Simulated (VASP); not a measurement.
A run of VASP 6.6.1:

Contents of INCAR:

```
SYSTEM = B
PREC = Accurate
ENCUT = 500
EDIFF = 1E-6
ISMEAR = 0
SIGMA = 0.1
LREAL = .FALSE.
LASPH = .TRUE.
NELM = 120
ALGO = Normal
ISIF = 2
LWAVE = .FALSE.
LCHARG = .TRUE.
GGA = PE
LELF = .TRUE.
LVHAR = .TRUE.
NBANDS = 18
GGA_COMPAT = .FALSE.
```

The input KPOINTS:

```
Automatic mesh
0
G
  12 12 8
  0 0 0
```

POSCAR

```
B
1.0
    2.9580544915      0.0000000000      0.0000000000
   -1.4790272457      2.5617503354      0.0000000000
    0.0000000000      0.0000000000      5.4555253267
B
6
Direct
    0.3333333333      0.6666666667      0.0951640526
    0.6666666667      0.3333333333      0.5951640526
    0.3333333333      0.6666666667      0.4048359474
    0.6666666667      0.3333333333      0.9048359474
    0.0000000000      0.0000000000      0.5000000000
    0.0000000000      0.0000000000      0.0000000000
```

Potentials or basis: VASP PAW PBE potentials, release 64 (B).

Launch:

```bash
$ cat potpaw_PBE.64/B/POTCAR > POTCAR
$ mpirun -np 1 vasp_std > vasp.out
```

Hardware: 1 thread of Intel Xeon 8259CL (shared host).

Task: How long does it take, and how much memory?

Result: Run time: 74 s on 1 thread of Intel Xeon 8259CL (shared host), peak memory 0.18 GiB. Counts: scf iterations 12, k points 95.
